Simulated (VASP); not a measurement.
CoSn3O8:

```
Co Sn O
1.0
     4.73735    0.00000    0.00000
     0.00000    4.73735    0.00000
     0.00000    0.00000    6.37280
Co Sn O
1 3 8
Direct
  0.99979 0.99972 0.99992
  0.99965 0.99962 0.49990
  0.49974 0.49962 0.24323
  0.49965 0.49965 0.75662
  0.29632 0.29625 0.99993
  0.30845 0.30832 0.49992
  0.18639 0.81270 0.23789
  0.18641 0.81272 0.76189
  0.70289 0.70286 0.99992
  0.69093 0.69082 0.49993
  0.81279 0.18635 0.23794
  0.81283 0.18633 0.76196
```

Base run:

* Program: VASP 6.6.1
* Functional: PBEsol
* Potentials or basis: VASP PAW PBE potentials, release 64 (Co, Sn_d, O)
* Cutoff: 600 eV
* k mesh: 4 × 4 × 3
* Occupations: gaussian, width 0.05 eV
* Spin: collinear spin, ferromagnetic start
* Starting moments: [5.0, 0.0, 0.0, 0.0, 0.0, 0.0, 0.0, 0.0, 0.0, 0.0, 0.0, 0.0] μB

Its results: pressure -8.9 GPa; site moments Co +0.75; Sn -0.00; O +0.04, +0.00 (each value once) μB; largest force 1.039 eV/Å.

Problem. The run is repeated on the same cell with these changes: moments at the start from [5.0, 0.0, 0.0, 0.0, 0.0, 0.0, 0.0, 0.0, to [3.75, 0.0, 0.0, 0.0, 0.0, 0.0, 0.0, 0.0; fixed moment from none to 3.75 μB. What comes out?

Solution. Pressure -4.6 GPa; site moments Co +2.50; Sn +0.01; O +0.15, +0.04 (each value once) μB; largest force 0.185 eV/Å.

Caveats: the cell stands under tension; the PAW data sets were made with another functional, which shifts forces and pressure a little; a cell with one magnetic atom can't hold antiferromagnetic order, which such compounds often take; the total moment is fixed, so each spin has its own Fermi level and the state may be an excited one (at least some runs).

Of two timed runs behind this (PBEsol single point; inputs of 12 atoms), the shorter took 4.6 min of wall time and the longer 5.2 min, on 4 MPI ranks of Intel Xeon Platinum 8488C (Sapphire Rapids). Launch command: `mpirun -np 4 vasp_std > vasp.out`. The hosts were shared with other jobs, which can slow a run.
